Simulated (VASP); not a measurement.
# Fe (Fd-3m) in VASP: single point with PBEsol

Aim: the single point of Fe with PBEsol.

Everything below comes from runs of VASP 6.6.1. Logs are shortened: lines on timing, memory, paths and dates and some standing lists are left out, and cuts for length are marked.

## (1) The cell of the first run

The structure is cubic, space group Fd-3m (No. 227). Conventional cell: a = 4.804 Å, b = 4.804 Å, c = 4.804 Å, α = 90.00°, β = 90.00°, γ = 90.00°. Fe (site symmetry -43m) has 4 Fe at 2.08 Å within 2.8 Å.

## (2) Single point, PBEsol

INCAR

```
PREC     = Accurate       # precision mode
ENCUT    = 520            # plane-wave cutoff, eV
EDIFF    = 1E-6           # SCF threshold, eV
ISMEAR   = -1             # smearing method
SIGMA    = 0.13605693000000002 # smearing width, eV
LREAL    = False          # projectors in reciprocal space
LASPH    = True           # aspherical terms in the spheres
NELM     = 60             # most SCF steps
ALGO     = Normal         # electronic algorithm
ISIF     = 2              # what is computed and relaxed
LWAVE    = False          # write WAVECAR
LCHARG   = False          # write CHGCAR
GGA      = PS             # functional
NBANDS   = 15             # bands
```

KPOINTS

```
Automatic mesh
0
Gamma
  10 10 10
```

POSCAR

```
Fe
1.0
    0.0000000000      2.4019659817      2.4019659817
    2.4019659817      0.0000000000      2.4019659817
    2.4019659817      2.4019659817      0.0000000000
Fe
2
Direct
    0.0000000000      0.0000000000      0.0000000000
    0.2500000000      0.2500000000      0.2500000000
```

Potentials or basis: VASP PAW PBE potentials, release 64 (Fe).

Started as:

```bash
cat potpaw_PBE.64/Fe/POTCAR > POTCAR
mpirun -np 1 vasp_std > vasp.out
```

OUTCAR:

```text
PREC = Accurate
   ENCUT = 520
   EDIFF = 1E-6
   ISMEAR = -1
   LREAL = False
   LASPH = True
   NELM = 60
   ISIF = 2
   GGA = PS

 ion  position               nearest neighbor table
   1  0.000  0.000  0.000-   2 2.08   2 2.08   2 2.08   2 2.08
   2  0.250  0.250  0.250-   1 2.08   1 2.08   1 2.08   1 2.08

  LATTYP: Found a face centered cubic cell.
 ALAT       =     4.8039319634

  Lattice vectors:

 A1 = (   0.0000000000,   2.4019659817,   2.4019659817)
 A2 = (   2.4019659817,   0.0000000000,   2.4019659817)
 A3 = (   2.4019659817,   2.4019659817,   0.0000000000)

Analysis of symmetry for initial positions (statically):
=====================================================================
 Subroutine PRICEL returns:
 Original cell was already a primitive cell.

 Routine SETGRP: Setting up the symmetry group for a
 face centered cubic supercell.

 Subroutine GETGRP returns: Found 48 space group operations
 (whereof 24 operations were pure point group operations)
 out of a pool of 48 trial point group operations.

The static configuration has the point symmetry T_d .
 The point group associated with its full space group is O_h .

Analysis of symmetry for dynamics (positions and initial velocities):
=====================================================================
 Subroutine PRICEL returns:
 Original cell was already a primitive cell.

 Routine SETGRP: Setting up the symmetry group for a
 face centered cubic supercell.

 Subroutine GETGRP returns: Found 48 space group operations
 (whereof 24 operations were pure point group operations)
 out of a pool of 48 trial point group operations.

The dynamic configuration has the point symmetry T_d .
 The point group associated with its full space group is O_h .

 Subroutine INISYM returns: Found 48 space group operations
 (whereof 24 operations are pure point group operations),
 and found     1 'primitive' translations

----------------------------------------------------------------------------------------

                                     Primitive cell

  volume of cell :      27.7160

  direct lattice vectors                    reciprocal lattice vectors
     0.000000000  2.401965982  2.401965982    -0.208162815  0.208162815  0.208162815
     2.401965982  0.000000000  2.401965982     0.208162815 -0.208162815  0.208162815
     2.401965982  2.401965982  0.000000000     0.208162815  0.208162815 -0.208162815

  length of vectors
     3.396892868  3.396892868  3.396892868     0.360548572  0.360548572  0.360548572

  position of ions in fractional coordinates (direct lattice)
     0.000000000  0.000000000  0.000000000
     0.250000000  0.250000000  0.250000000

  ion indices of the primitive-cell ions
   primitive index   ion index
                 1           1
                 2           2

----------------------------------------------------------------------------------------

 KPOINTS: Automatic mesh

Automatic generation of k-mesh.
 Grid dimensions read from file:
 generate k-points for:   10   10   10

 Generating k-lattice:

  Cartesian coordinates                     Fractional coordinates (reciprocal lattice)
    -0.020816281  0.020816281  0.020816281     0.100000000  0.000000000  0.000000000
     0.020816281 -0.020816281  0.020816281     0.000000000  0.100000000  0.000000000
     0.020816281  0.020816281 -0.020816281     0.000000000  0.000000000  0.100000000

  Length of vectors
     0.036054857  0.036054857  0.036054857

  Shift w.r.t. Gamma in fractional coordinates (k-lattice)
     0.000000000  0.000000000  0.000000000

 Subroutine IBZKPT returns following result:
 ===========================================

 Found     47 irreducible k-points:

 Following reciprocal coordinates:
            Coordinates               Weight
  0.000000  0.000000  0.000000      1.000000
  0.100000  0.000000  0.000000      8.000000
  0.200000  0.000000  0.000000      8.000000
  0.300000  0.000000  0.000000      8.000000
  0.400000  0.000000  0.000000      8.000000
  0.500000  0.000000  0.000000      4.000000
[... 16 lines left out ...]
  0.300000  0.300000  0.000000      6.000000
  0.400000  0.300000  0.000000     24.000000
 [... further k-points ...]
   k-points           NKPTS =     47   k-points in BZ     NKDIM =     47   number of bands    NBANDS=     15
   number of dos      NEDOS =    301   number of ions     NIONS =      2
   total plane-waves  NPLWV =  21952
   dimension x,y,z NGX =    28 NGY =   28 NGZ =   28
   dimension x,y,z NGXF=    56 NGYF=   56 NGZF=   56
   ions per type =               2
   NGX,Y,Z   is equivalent  to a cutoff of  13.70, 13.70, 13.70 a.u.
   NGXF,Y,Z  is equivalent  to a cutoff of  27.41, 27.41, 27.41 a.u.
 SYSTEM =  unknown system
   PREC   = accura    normal or accurate (medium, high low for compatibility)
   ISTART =      0    job   : 0-new  1-cont  2-samecut
   ICHARG =      2    charge: 1-file 2-atom 10-const
   ISPIN  =      1    spin polarized calculation?
   LNONCOLLINEAR =      F non collinear calculations
   LSORBIT =      F    spin-orbit coupling
   LASPH  =      T    aspherical Exc in radial PAW
   ENCUT  =  520.0 eV  38.22 Ry    6.18 a.u.   6.32  6.32  6.32*2*pi/ulx,y,z
   NELM   =     60;   NELMIN=  2; NELMDL= -5     # of ELM steps
   EDIFF  = 0.1E-05   stopping-criterion for ELM
   LREAL  =      F    real-space projection
   EDIFFG = 0.1E-04   stopping-criterion for IOM
   NSW    =      0    number of steps for IOM
   IBRION =     -1    ionic relax: 0-MD 1-quasi-New 2-CG
   NFREE  =      0    steps in history (QN), initial steepest desc. (CG)
   ISIF   =      2    stress and relaxation
   ISYM   =      2    0-nonsym 1-usesym 2-fastsym
   POTIM  = 0.5000    time-step for ionic-motion
   TEBEG  =    0.0;   TEEND  =   0.0 temperature during run
   PSTRESS=    0.0 pullay stress
   NELECT =      16.0000    total number of electrons
   NUPDOWN=      -1.0000    fix difference up-down
   EMIN   =  10.00;   EMAX   =-10.00  energy-range for DOS
   EFERMI =   0.00;   METHOD = LEGACY
   ISMEAR =    -1;   SIGMA  =   0.14  broadening in eV -4-tet -1-fermi 0-gaus
   EFERMI_NEDOS =   21; number of points for ismear=-14 and -15
   IALGO  =     38    algorithm
   IMIX   =      4    mixing-type and parameters
     AMIX     =   0.40;   BMIX     =  1.00
     AMIX_MAG =   1.60;   BMIX_MAG =  1.00
  volume/ion in A,a.u.               =      13.86        93.52
  Fermi-wavevector in a.u.,A,eV,Ry     =   1.363132  2.575946 25.281385  1.858129
  Thomas-Fermi vector in A             =   2.489562
   LORBIT       =      0    0 simple, 1 ext, 2 COOP (PROOUT), +10 PAW based schemes
   GGA     = PS    functional components
   LHFCALC =     F    Hartree Fock is set to
   AEXX    =    0.0000 exact exchange contribution
   IVDW    =     0    specifies the selected vdW correction
   LEPSILON=     F    determine dielectric tensor
   LRPA    =     F    only Hartree local field effects (RPA)
 non-spin polarized calculation
  energy-cutoff  :      520.00
  volume of cell :       27.72
 maximum number of plane-waves:       763
 NGX is ok and might be reduce to    28
   NGX = 13   NGY = 13   NGZ = 13

 number of electron      16.0000005 magnetization

 Free energy of the ion-electron system (eV)
  ---------------------------------------------------
  ext. energy  EPLUGINS =         0.00000000
  ---------------------------------------------------
  free energy    TOTEN  =       -15.38386322 eV

  energy without entropy =      -15.23756930  energy(sigma->0) =      -15.31071626

 E-fermi :   3.8088     XC(G=0): -11.9111

 val. band max:        3.7957386138   @ k =   0.3000   0.2000   0.0000
 cond. band min:       3.8341684294   @ k =   0.4000   0.0000   0.0000
 fundamental gap:      0.0384298156
 Fermi energy:         3.8087944491

 k-point     1 :       0.0000    0.0000    0.0000
  band No.  band energies     occupation
      1      -3.0992      2.00000
      2       0.8810      2.00000
      3       0.8810      2.00000
      4       1.2330      2.00000
      5       1.2330      2.00000
      6       1.2330      2.00000
      7       3.3770      1.91965
      8       3.3770      1.91965
      9       3.3770      1.91965
     10       5.1180      0.00013
     11       5.1180      0.00013
     12      18.4920      0.00000
     13      18.4920      0.00000
     14      18.4920      0.00000
     15      18.7402      0.00000

 k-point     2 :       0.1000    0.0000    0.0000
  band No.  band energies     occupation
      1      -2.8865      2.00000
      2       0.7789      2.00000
      3       0.7789      2.00000
      4       1.2460      2.00000
      5       1.3911      2.00000
      6       1.3911      2.00000
      7       3.2570      1.96595
      8       3.3619      1.92777
      9       3.3619      1.92777
     10       5.1163      0.00013
     11       5.1163      0.00013
     12      15.4575      0.00000
     13      17.3834      0.00000
     14      17.3834      0.00000
     15      18.8710      0.00000

 k-point     3 :       0.2000    0.0000    0.0000
  band No.  band energies     occupation
      1      -2.2724      2.00000
      2       0.6909      2.00000
      3       0.6909      2.00000
      4       1.3055      2.00000
      5       1.5855      2.00000
      6       1.5855      2.00000
      7       2.9252      1.99698
      8       3.3812      1.91724
      9       3.3812      1.91724
     10       5.0980      0.00015
     11       5.0980      0.00015
     12      12.3769      0.00000
     13      16.3803      0.00000
     14      16.3803      0.00000
     15      17.9863      0.00000

 k-point     4 :       0.3000    0.0000    0.0000
  band No.  band energies     occupation
      1      -1.3440      2.00000
      2       0.7187      2.00000
      3       0.7187      2.00000
      4       1.4240      2.00000
      5       1.5898      2.00000
      6       1.5898      2.00000
      7       2.5018      1.99987
      8       3.5531      1.73511
      9       3.5531      1.73511
     10       5.0365      0.00024
     11       5.0365      0.00024
     12       9.6240      0.00000
     13      15.5992      0.00000
     14      15.5992      0.00000
     15      17.2768      0.00000
[... 307 lines left out ...]
 k-point    22 :      -0.2000    0.2000    0.0000
  band No.  band energies     occupation
      1      -1.0731      2.00000
      2       0.4786      2.00000
      3       0.9305      2.00000
      4       1.1776      2.00000
      5       1.5431      2.00000
      6       2.0887      1.99999
      7       2.6950      1.99944
      8       3.0360      1.99320
      9       4.0782      0.24267
     10       4.5798      0.00690
     11       5.2981      0.00004
     12      10.7640      0.00000
     13      10.9189      0.00000
     14      15.9635      0.00000
     15      17.0770      0.00000

 k-point    23 :       0.3000    0.3000    0.0000
  band No.  band energies     occupation
      1      -0.7629      2.00000
      2      -0.0186      2.00000
      3       1.3124      2.00000
      4       1.3124      2.00000
      5       1.6439      2.00000
      6       1.7623      2.00000
      7       2.3708      1.99995
      8       4.1480      0.15267
      9       4.1480      0.15267
     10       4.2654      0.06739
     11       5.3538      0.00002
     12      11.5647      0.00000
     13      11.5647      0.00000
     14      12.1922      0.00000
     15      15.5655      0.00000

 k-point    24 :       0.4000    0.3000    0.0000
  band No.  band energies     occupation
      1      -0.1276      2.00000
      2      -0.0409      2.00000
      3       1.2873      2.00000
      4       1.3331      2.00000
      5       1.5688      2.00000
      6       1.9803      2.00000
      7       2.4917      1.99987
      8       3.9285      0.58634
      9       4.3926      0.02702
     10       4.5346      0.00960
     11       5.4125      0.00002
     12       9.7761      0.00000
     13      10.6615      0.00000
     14      10.9034      0.00000
     15      15.6652      0.00000

 [... further k-points ...]
[... 5 lines left out ...]
  --------------------------------------------------------------------------------------
  -------------------------------------------------------------------------------------
  Total       -0.2020195     -0.2020195     -0.2020195     -0.0000000      0.0000000      0.0000000
  in kB      -11.6781299    -11.6781299    -11.6781299     -0.0000000      0.0000000      0.0000000
  external PRESSURE =     -11.6781299 kB  Pullay stress =       0.0000000 kB

 VOLUME and BASIS-vectors are now :
 -----------------------------------------------------------------------------
  energy-cutoff  :      520.00
  volume of cell :       27.72
      direct lattice vectors                 reciprocal lattice vectors
     0.000000000  2.401965982  2.401965982    -0.208162815  0.208162815  0.208162815
     2.401965982  0.000000000  2.401965982     0.208162815 -0.208162815  0.208162815
     2.401965982  2.401965982  0.000000000     0.208162815  0.208162815 -0.208162815

 POSITION                                       TOTAL-FORCE (eV/Angst)
 -----------------------------------------------------------------------------------
      0.00000      0.00000      0.00000         0.000000      0.000000      0.000000
      1.20098      1.20098      1.20098        -0.000000     -0.000000     -0.000000
 -----------------------------------------------------------------------------------
    total drift:                                0.000000      0.000000      0.000000

  FREE ENERGIE OF THE ION-ELECTRON SYSTEM (eV)
  ---------------------------------------------------
  free  energy   TOTEN  =       -15.3838632197 eV

  energy  without entropy=      -15.2375692999  energy(sigma->0) =      -15.31071626
```

Run time: 11 s. Hardware: 1 thread of Intel Xeon 6975P-C (Granite Rapids), shared host; peak memory 0.15 GiB.

Results:

```
Free energy            : -15.3839 eV
Pressure               : -1.2 GPa
Band gap on the k mesh : zero (band 8 reaches 4.15 eV, above the bottom of band 9 at 3.36 eV)
```

Levels at points of the mesh, in eV from the Fermi level:
```
           k point  band 5  band 6  band 7  band 8  band 9  band 10  band 11  band 12
(0.00, 0.00, 0.00)   -2.58   -2.58   -0.43   -0.43   -0.43     1.31     1.31    14.68
(0.50, 0.00, 0.00)   -2.60   -2.60   -1.14    0.18    0.18     1.04     1.04     2.61
(0.50, 0.50, 0.00)   -1.41   -1.41   -0.79   -0.79    1.25     1.25     2.84     2.84
```

Caveat: the PAW data sets were made with another functional, which shifts forces and pressure a little; the run has no spin polarisation. Spin polarisation is off, so any magnetic state and its effect on volume and gap are missing.
